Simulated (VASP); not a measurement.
# MgGe2N3 (P-3m1) in VASP: a series of runs

MgGe2N3 is run at these levels: PBE; tasks: single point.

All numbers are computed with VASP 6.6.1; they aren't measurements. Logs are shortened: lines on timing, memory, paths and dates and some standing lists are left out, and cuts for length are marked.

**1. The cell of the first run**

Symmetry: P-3m1, No. 164, trigonal system. The conventional cell has a = 4.029 Å, b = 4.029 Å, c = 4.813 Å, α = 90.00°, β = 90.00°, γ = 120.00°. Within 3.2 Å of Mg (site symmetry -3m) lie 8 N at 2.41 to 2.60 Å and 6 Ge at 2.87 Å. Within 2.6 Å of Ge (site symmetry 3m) lie 7 N at 1.98 to 2.44 Å. Within 3.2 Å of N (site symmetry -3m) lie 2 Mg at 2.41 Å and 6 Ge at 2.44 Å and 6 N at 2.64 Å. N (site symmetry 3m) has 4 Ge at 1.98 to 2.38 Å and 3 Mg at 2.60 Å and 3 N at 2.64 Å within 2.7 Å.

The cell was generated, and may not be a known phase.

**2. Single point, PBE**

INCAR

```
ALGO     = Normal         # electronic algorithm
EDIFF    = 1E-6           # SCF threshold, eV
ENCUT    = 600            # plane-wave cutoff, eV
GGA      = PE             # functional
GGA_COMPAT= F            
ISIF     = 2              # what is computed and relaxed
ISMEAR   = 0              # smearing method
LASPH    = T              # aspherical terms in the spheres
LCHARG   = F              # write CHGCAR
LREAL    = F              # projectors in reciprocal space
LWAVE    = F              # write WAVECAR
NBANDS   = 32             # bands
NELM     = 120            # most SCF steps
PREC     = Accurate       # precision mode
SIGMA    = 0.2            # smearing width, eV
```

KPOINTS

```
k-points
0
Gamma
  5 5 3
```

POSCAR

```
MgGe2N3
1.0
    4.0290494896      0.0000000000      0.0000000000
   -2.0145247448      3.4892592111      0.0000000000
    0.0000000000      0.0000000000      4.8132501713
Mg Ge N
1 2 3
Direct
    0.0000000000      0.0000000000      0.0000000000
    0.3333333333      0.6666666667      0.3484291566
    0.6666666667      0.3333333333      0.6515708434
    0.0000000000      0.0000000000      0.5000000000
    0.6666666667      0.3333333333      0.2399120368
    0.3333333333      0.6666666667      0.7600879632
```

Potentials or basis: VASP PAW PBE potentials, release 64 (Mg, Ge_d, N).

Launch:

```
$ cat potpaw_PBE.64/Mg/POTCAR potpaw_PBE.64/Ge_d/POTCAR potpaw_PBE.64/N/POTCAR > POTCAR
$ mpirun -np 1 vasp_std > vasp.out
```

OUTCAR:

```text
EDIFF = 1E-6
   ENCUT = 600
   GGA = PE
   ISIF = 2
   ISMEAR = 0
   LASPH = T
   LREAL = F
   NELM = 120
   PREC = Accurate

 ion  position               nearest neighbor table
   1  0.000  0.000  0.000-   4 2.41   4 2.41   6 2.60   5 2.60   5 2.60   6 2.60   5 2.60   6 2.60
                             2 2.87   3 2.87   2 2.87   3 2.87   3 2.87   2 2.87
   2  0.333  0.667  0.348-   6 1.98   3 2.75   3 2.75   3 2.75   1 2.87   1 2.87   1 2.87
   3  0.667  0.333  0.652-   5 1.98   2 2.75   2 2.75   2 2.75   1 2.87   1 2.87   1 2.87
   4  0.000  0.000  0.500-   1 2.41   1 2.41
   5  0.667  0.333  0.240-   3 1.98   1 2.60   1 2.60   1 2.60
   6  0.333  0.667  0.760-   2 1.98   1 2.60   1 2.60   1 2.60

  LATTYP: Found a hexagonal cell.
 ALAT       =     4.0290494896
 C/A-ratio  =     1.1946366466

  Lattice vectors:

 A1 = (   4.0290494896,   0.0000000000,   0.0000000000)
 A2 = (  -2.0145247448,   3.4892592111,   0.0000000000)
 A3 = (   0.0000000000,   0.0000000000,   4.8132501713)

Analysis of symmetry for initial positions (statically):
=====================================================================
 Subroutine PRICEL returns:
 Original cell was already a primitive cell.

 Routine SETGRP: Setting up the symmetry group for a
 hexagonal supercell.

 Subroutine GETGRP returns: Found 12 space group operations
 (whereof 12 operations were pure point group operations)
 out of a pool of 24 trial point group operations.

The static configuration has the point symmetry D_3d.

Analysis of symmetry for dynamics (positions and initial velocities):
=====================================================================
 Subroutine PRICEL returns:
 Original cell was already a primitive cell.

 Routine SETGRP: Setting up the symmetry group for a
 hexagonal supercell.

 Subroutine GETGRP returns: Found 12 space group operations
 (whereof 12 operations were pure point group operations)
 out of a pool of 24 trial point group operations.

The dynamic configuration has the point symmetry D_3d.

 Subroutine INISYM returns: Found 12 space group operations
 (whereof 12 operations are pure point group operations),
 and found     1 'primitive' translations

----------------------------------------------------------------------------------------

                                     Primitive cell

  volume of cell :      67.6666

  direct lattice vectors                    reciprocal lattice vectors
     4.029049490  0.000000000  0.000000000     0.248197497  0.143296892  0.000000000
    -2.014524745  3.489259211  0.000000000     0.000000000  0.286593784  0.000000000
     0.000000000  0.000000000  4.813250171     0.000000000  0.000000000  0.207759822

  length of vectors
     4.029049490  4.029049490  4.813250171     0.286593784  0.286593784  0.207759822

  position of ions in fractional coordinates (direct lattice)
     0.000000000  0.000000000  0.000000000
     0.333333333  0.666666667  0.348429157
     0.666666667  0.333333333  0.651570843
     0.000000000  0.000000000  0.500000000
     0.666666667  0.333333333  0.239912037
     0.333333333  0.666666667  0.760087963

  ion indices of the primitive-cell ions
   primitive index   ion index
                 1           1
                 2           2
                 3           3
                 4           4
                 5           5
                 6           6

----------------------------------------------------------------------------------------

 KPOINTS: k-points

Automatic generation of k-mesh.
 Grid dimensions read from file:
 generate k-points for:    5    5    3

 Generating k-lattice:

  Cartesian coordinates                     Fractional coordinates (reciprocal lattice)
     0.049639499  0.028659378  0.000000000     0.200000000  0.000000000  0.000000000
     0.000000000  0.057318757  0.000000000     0.000000000  0.200000000  0.000000000
     0.000000000  0.000000000  0.069253274     0.000000000  0.000000000  0.333333333

  Length of vectors
     0.057318757  0.057318757  0.069253274

  Shift w.r.t. Gamma in fractional coordinates (k-lattice)
     0.000000000  0.000000000  0.000000000

 Subroutine IBZKPT returns following result:
 ===========================================

 Found     12 irreducible k-points:

 Following reciprocal coordinates:
            Coordinates               Weight
  0.000000  0.000000  0.000000      1.000000
  0.200000 -0.000000  0.000000      6.000000
  0.400000  0.000000  0.000000      6.000000
  0.200000  0.200000  0.000000      6.000000
  0.400000  0.200000  0.000000      6.000000
  0.000000  0.000000  0.333333      2.000000
  0.200000 -0.000000  0.333333      6.000000
  0.000000  0.200000  0.333333      6.000000
  0.400000  0.000000  0.333333      6.000000
  0.000000  0.400000  0.333333      6.000000
  0.200000  0.200000  0.333333     12.000000
  0.400000  0.200000  0.333333     12.000000
   k-points           NKPTS =     12   k-points in BZ     NKDIM =     12   number of bands    NBANDS=     32
   number of dos      NEDOS =    301   number of ions     NIONS =      6
   total plane-waves  NPLWV =  40960
   dimension x,y,z NGX =    32 NGY =   32 NGZ =   40
   dimension x,y,z NGXF=    64 NGYF=   64 NGZF=   80
   ions per type =               1   2   3
   NGX,Y,Z   is equivalent  to a cutoff of  13.20, 13.20, 13.82 a.u.
   NGXF,Y,Z  is equivalent  to a cutoff of  26.41, 26.41, 27.63 a.u.
 SYSTEM =  unknown system
   PREC   = accura    normal or accurate (medium, high low for compatibility)
   ISTART =      0    job   : 0-new  1-cont  2-samecut
   ICHARG =      2    charge: 1-file 2-atom 10-const
   ISPIN  =      1    spin polarized calculation?
   LNONCOLLINEAR =      F non collinear calculations
   LSORBIT =      F    spin-orbit coupling
   LASPH  =      T    aspherical Exc in radial PAW
   ENCUT  =  600.0 eV  44.10 Ry    6.64 a.u.   8.05  8.05  9.61*2*pi/ulx,y,z
   NELM   =    120;   NELMIN=  2; NELMDL= -5     # of ELM steps
   EDIFF  = 0.1E-05   stopping-criterion for ELM
   LREAL  =      F    real-space projection
[... 7 lines left out ...]
   TEBEG  =    0.0;   TEEND  =   0.0 temperature during run
   PSTRESS=    0.0 pullay stress
   NELECT =      45.0000    total number of electrons
   NUPDOWN=      -1.0000    fix difference up-down
   EMIN   =  10.00;   EMAX   =-10.00  energy-range for DOS
   EFERMI =   0.00;   METHOD = LEGACY
   ISMEAR =     0;   SIGMA  =   0.20  broadening in eV -4-tet -1-fermi 0-gaus
   EFERMI_NEDOS =   21; number of points for ismear=-14 and -15
   IALGO  =     38    algorithm
   IMIX   =      4    mixing-type and parameters
     AMIX     =   0.40;   BMIX     =  1.00
     AMIX_MAG =   1.60;   BMIX_MAG =  1.00
  volume/ion in A,a.u.               =      11.28        76.11
  Fermi-wavevector in a.u.,A,eV,Ry     =   1.428963  2.700348 27.782207  2.041935
  Thomas-Fermi vector in A             =   2.548968
   LORBIT       =      0    0 simple, 1 ext, 2 COOP (PROOUT), +10 PAW based schemes
   GGA     = PE    functional components
   LHFCALC =     F    Hartree Fock is set to
   AEXX    =    0.0000 exact exchange contribution
   IVDW    =     0    specifies the selected vdW correction
   LEPSILON=     F    determine dielectric tensor
   LRPA    =     F    only Hartree local field effects (RPA)
 non-spin polarized calculation
 Gauss-broadening in eV      SIGMA  =   0.20
  energy-cutoff  :      600.00
  volume of cell :       67.67
 maximum number of plane-waves:      2280
   NGX = 17   NGY = 17   NGZ = 19

 number of electron      44.9999992 magnetization

 Free energy of the ion-electron system (eV)
  ---------------------------------------------------
  ext. energy  EPLUGINS =         0.00000000
  ---------------------------------------------------
  free energy    TOTEN  =       -29.87939707 eV

  energy without entropy =      -29.83104057  energy(sigma->0) =      -29.85521882

 E-fermi :   6.8744     XC(G=0): -11.7377

 val. band max:        6.8053625612   @ k =   0.0000   0.2000   0.3333
 cond. band min:       6.9048433012   @ k =   0.4000   0.0000   0.0000
 fundamental gap:      0.0994807400
 Fermi energy:         6.8743867711

 k-point     1 :       0.0000    0.0000    0.0000
  band No.  band energies     occupation
      1     -18.1171      2.00000
      2     -18.1171      2.00000
      3     -18.0874      2.00000
      4     -18.0748      2.00000
      5     -18.0748      2.00000
      6     -17.9863      2.00000
[... 24 lines left out ...]
     31      14.9914      0.00000
     32      15.8568      0.00000

 k-point     2 :       0.2000   -0.0000    0.0000
  band No.  band energies     occupation
      1     -18.1159      2.00000
      2     -18.1093      2.00000
      3     -18.0836      2.00000
      4     -18.0721      2.00000
      5     -18.0634      2.00000
      6     -17.9928      2.00000
[... 24 lines left out ...]
     31      14.9177      0.00000
     32      16.5335      0.00000

 k-point     3 :       0.4000    0.0000    0.0000
  band No.  band energies     occupation
      1     -18.1131      2.00000
      2     -18.1066      2.00000
      3     -18.0656      2.00000
      4     -18.0525      2.00000
      5     -18.0387      2.00000
      6     -18.0129      2.00000
[... 24 lines left out ...]
     31      13.9542      0.00000
     32      15.8487      0.00000

 k-point     4 :       0.2000    0.2000    0.0000
  band No.  band energies     occupation
      1     -18.1166      2.00000
      2     -18.0953      2.00000
      3     -18.0744      2.00000
      4     -18.0703      2.00000
      5     -18.0385      2.00000
      6     -18.0123      2.00000
[... 24 lines left out ...]
     31      14.4121      0.00000
     32      17.3613      0.00000

 k-point     5 :       0.4000    0.2000    0.0000
  band No.  band energies     occupation
      1     -18.1167      2.00000
      2     -18.0904      2.00000
      3     -18.0620      2.00000
      4     -18.0497      2.00000
      5     -18.0335      2.00000
      6     -18.0275      2.00000
[... 24 lines left out ...]
     31      14.2278      0.00000
     32      17.2217      0.00000

 k-point     6 :       0.0000    0.0000    0.3333
  band No.  band energies     occupation
      1     -18.1176      2.00000
      2     -18.1176      2.00000
      3     -18.0837      2.00000
      4     -18.0757      2.00000
      5     -18.0757      2.00000
      6     -17.9848      2.00000
[... 24 lines left out ...]
     31      15.7209      0.00000
     32      15.7209      0.00000

 k-point     7 :       0.2000   -0.0000    0.3333
  band No.  band energies     occupation
      1     -18.1164      2.00000
      2     -18.1092      2.00000
      3     -18.0816      2.00000
      4     -18.0702      2.00000
      5     -18.0638      2.00000
      6     -17.9917      2.00000
[... 24 lines left out ...]
     31      15.1038      0.00000
     32      15.4810      0.00000

 k-point     8 :       0.0000    0.2000    0.3333
  band No.  band energies     occupation
      1     -18.1159      2.00000
      2     -18.1098      2.00000
      3     -18.0801      2.00000
      4     -18.0716      2.00000
      5     -18.0645      2.00000
      6     -17.9911      2.00000
[... 24 lines left out ...]
     31      14.6899      0.00000
     32      16.6667      0.00000

 k-point     9 :       0.4000    0.0000    0.3333
  band No.  band energies     occupation
      1     -18.1132      2.00000
      2     -18.1047      2.00000
      3     -18.0639      2.00000
      4     -18.0488      2.00000
      5     -18.0387      2.00000
      6     -18.0123      2.00000
[... 24 lines left out ...]
     31      14.9443      0.00000
     32      15.0806      0.00000

 k-point    10 :       0.0000    0.4000    0.3333
  band No.  band energies     occupation
      1     -18.1129      2.00000
      2     -18.1045      2.00000
      3     -18.0640      2.00000
      4     -18.0506      2.00000
      5     -18.0397      2.00000
      6     -18.0116      2.00000
[... 24 lines left out ...]
     31      14.4297      0.00000
     32      16.4128      0.00000

 k-point    11 :       0.2000    0.2000    0.3333
  band No.  band energies     occupation
      1     -18.1164      2.00000
      2     -18.0944      2.00000
      3     -18.0732      2.00000
      4     -18.0670      2.00000
      5     -18.0390      2.00000
      6     -18.0103      2.00000
[... 24 lines left out ...]
     31      14.2417      0.00000
     32      16.6062      0.00000

 k-point    12 :       0.4000    0.2000    0.3333
  band No.  band energies     occupation
      1     -18.1161      2.00000
      2     -18.0880      2.00000
      3     -18.0595      2.00000
      4     -18.0476      2.00000
      5     -18.0319      2.00000
      6     -18.0266      2.00000
[... 24 lines left out ...]
     31      14.5791      0.00000
     32      16.7502      0.00000

------------------------ aborting loop because EDIFF is reached ----------------------------------------

  FORCE on cell =-STRESS in cart. coord.  units (eV):
  Direction    XX          YY          ZZ          XY          YZ          ZX
  --------------------------------------------------------------------------------------
  -------------------------------------------------------------------------------------
  Total        0.0876330      0.0876330     -0.3796928     -0.0000000      0.0000000      0.0000000
  in kB        2.0749333      2.0749333     -8.9901861     -0.0000000      0.0000000      0.0000000
  external PRESSURE =      -1.6134398 kB  Pullay stress =       0.0000000 kB

 VOLUME and BASIS-vectors are now :
 -----------------------------------------------------------------------------
  energy-cutoff  :      600.00
  volume of cell :       67.67
      direct lattice vectors                 reciprocal lattice vectors
     4.029049490  0.000000000  0.000000000     0.248197497  0.143296892  0.000000000
    -2.014524745  3.489259211  0.000000000     0.000000000  0.286593784  0.000000000
     0.000000000  0.000000000  4.813250171     0.000000000  0.000000000  0.207759822

 POSITION                                       TOTAL-FORCE (eV/Angst)
 -----------------------------------------------------------------------------------
      0.00000      0.00000      0.00000        -0.000000      0.000000      0.000000
     -0.00000      2.32617      1.67708         0.000000      0.000000      0.008511
      2.01452      1.16309      3.13617        -0.000000     -0.000000     -0.008511
      0.00000      0.00000      2.40663        -0.000000      0.000000      0.000000
      2.01452      1.16309      1.15476         0.000000     -0.000000     -0.035816
     -0.00000      2.32617      3.65849        -0.000000      0.000000      0.035816
 -----------------------------------------------------------------------------------
    total drift:                               -0.000000      0.000000     -0.000000

  FREE ENERGIE OF THE ION-ELECTRON SYSTEM (eV)
  ---------------------------------------------------
  free  energy   TOTEN  =       -29.8793970698 eV

  energy  without entropy=      -29.8310405661  energy(sigma->0) =      -29.85521882
```

Run time: 48 s. Hardware: 1 thread of Intel Xeon 8481C, shared host; peak memory 0.2 GiB.

What came out:

* Free energy: -29.8794 eV
* Pressure: -0.2 GPa
* Largest force: 0.036 eV/Å
* Band gap on the k mesh: zero (an odd number of electrons rules out a gap without spin polarisation)

Forces in eV/Å, atoms in the order of the input:
```
Mg   0.000  0.000  0.000
Ge   0.000  0.000  0.009
Ge   0.000  0.000 -0.009
N    0.000  0.000  0.000
N    0.000  0.000 -0.036
N    0.000  0.000  0.036
```

Caveat: the k points lie up to 0.44 Å⁻¹ apart, too coarse for converged energies and pressures of a metal; an odd number of electrons without spin polarisation forces a metal; a magnetic or distorted state may lie lower.

**3. Single point, PBE**

This run uses another cell than the first one, of 10.28 Å³/atom.

INCAR

```
PREC = Accurate
ENCUT = 600
EDIFF = 1E-6
ISMEAR = 0
SIGMA = 0.1
LREAL = False
LASPH = True
NELM = 120
ALGO = Normal
ISIF = 2
LWAVE = False
LCHARG = False
GGA = PE
NBANDS = 32
GGA_COMPAT = False
```

KPOINTS

```
regular mesh
0
Gamma
  6 6 2
```

POSCAR

```
MgGe2N3
1.0
    3.0609432606      0.0000000000      0.0000000000
   -1.5304716303      2.6508546233      0.0000000000
    0.0000000000      0.0000000000      7.6005647145
Mg Ge N
1 2 3
Direct
    0.0000000000      0.0000000000      0.0000000000
    0.3333333333      0.6666666667      0.3277047332
    0.6666666667      0.3333333333      0.6722952668
    0.6666666667      0.3333333333      0.1817210951
    0.3333333333      0.6666666667      0.8182789049
    0.0000000000      0.0000000000      0.5000000000
```

Potentials or basis: VASP PAW PBE potentials, release 64 (Mg, Ge_d, N).

Launch:

```
$ cat potpaw_PBE.64/Mg/POTCAR potpaw_PBE.64/Ge_d/POTCAR potpaw_PBE.64/N/POTCAR > POTCAR
$ mpirun -np 1 vasp_std > vasp.out
```

Run time: 36 s. Hardware: 1 thread of Intel Xeon 8481C, shared host; peak memory 0.2 GiB.

Results (log left out):

```yaml
Free_energy: -35.5463 eV
Pressure: -0.6 GPa
Largest_force: 0.062 eV/Å
Band_gap_on_the_k_mesh: zero (an odd number of electrons rules out a gap without spin polarisation)
```

Forces on the atoms (eV/Å):
```
Mg   0.000  0.000  0.000
Ge   0.000  0.000 -0.062
Ge   0.000  0.000  0.062
N    0.000  0.000  0.016
N    0.000  0.000 -0.016
N    0.000  0.000  0.000
```

Stress tensor (GPa, compression positive):
```
-0.39  0.00  0.00
 0.00 -0.39  0.00
 0.00  0.00 -1.04
```

Levels at points of the mesh, in eV from the Fermi level:
| k point | band 19 | band 20 | band 21 | band 22 | band 23 | band 24 | band 25 | band 26 |
| --- | --- | --- | --- | --- | --- | --- | --- | --- |
| (0.00, 0.00, 0.00) | -2.81 | -2.65 | -2.65 | -2.60 | -1.09 | 1.71 | 1.91 | 5.27 |
| (0.50, 0.00, 0.00) | -4.93 | -4.10 | -3.86 | -2.97 | -2.40 | 1.80 | 3.00 | 4.49 |
| (0.00, 0.00, 0.50) | -2.77 | -2.77 | -2.70 | -2.70 | 0.33 | 1.24 | 1.81 | 5.22 |
| (0.50, 0.00, 0.50) | -5.17 | -4.31 | -2.85 | -2.80 | -1.62 | 1.08 | 2.11 | 4.88 |

Caveat: the k points lie up to 0.41 Å⁻¹ apart, too coarse for converged energies and pressures of a metal; an odd number of electrons without spin polarisation forces a metal; a magnetic or distorted state may lie lower.

The gap in the log of VASP goes by the Fermi energy; the results here count the filled bands.